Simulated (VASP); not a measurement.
A run of VASP 6.6.1 is set up as follows.

File INCAR:

```
SYSTEM = Cu2Sn
PREC = Accurate
ENCUT = 600
EDIFF = 1E-6
ISMEAR = 0
SIGMA = 0.1
LREAL = .FALSE.
LASPH = .TRUE.
NELM = 80
ALGO = Fast
ISIF = 3
LWAVE = .FALSE.
LCHARG = .FALSE.
GGA = PE
IBRION = 2
NSW = 100
EDIFFG = -0.01
```

The input KPOINTS:

```
Automatic mesh
0
G
  12 12 4
  0 0 0
```

File POSCAR:

```
Cu2Sn
1.0
    3.7581573401      0.0000000000      0.0000000000
   -1.8790786701      3.2546597280      0.0000000000
    0.0000000000      0.0000000000      9.5984371128
Cu Sn
4 2
Direct
    0.3333333333      0.6666666667      0.4320719137
    0.6666666667      0.3333333333      0.3109811135
    0.3333333333      0.6666666667      0.6890188865
    0.6666666667      0.3333333333      0.5679280863
    0.0000000000      0.0000000000      0.8435049204
    0.0000000000      0.0000000000      0.1564950796
```

Potentials or basis: VASP PAW PBE potentials, release 64 (Cu, Sn_d).

Launch:

```sh
$ cat potpaw_PBE.64/Cu/POTCAR potpaw_PBE.64/Sn_d/POTCAR > POTCAR
$ mpirun -np 1 vasp_std > vasp.out
```

**Question.** Estimate the relaxed cell.

**Answer.** a = 3.836 Å, b = 3.836 Å, c = 9.288 Å, α = 90.00°, β = 90.00°, γ = 120.00°.

**Question.** Estimate the band gap on the k mesh.

**Answer.** Zero (bands 36 and 37 overlap by 4.74 eV).

**Question.** What does it give for the relaxed volume?

**Answer.** 19.73 Å³/atom.

**Question.** Predict the space group after relaxing (to 0.1 Å).

**Answer.** P-3m1 (No. 164).

Final structure:
```
Cu Sn
1.0
     3.83639    0.00000    0.00000
    -1.91819    3.32241    0.00000
     0.00000    0.00000    9.28796
Cu Sn
4 2
Direct
  0.33333 0.66667 0.42602
  0.66667 0.33333 0.30921
  0.33333 0.66667 0.69079
  0.66667 0.33333 0.57398
  0.00000 0.00000 0.83843
  0.00000 0.00000 0.16157
```

Caveat: spin-orbit coupling is left out, which moves the levels of the heavy elements.

Timing: the PBE cell relaxation behind this (6 atoms in its input) took 86 min on one MPI rank of Intel Xeon 6975P-C (Granite Rapids). The host was shared, so the time is rough.
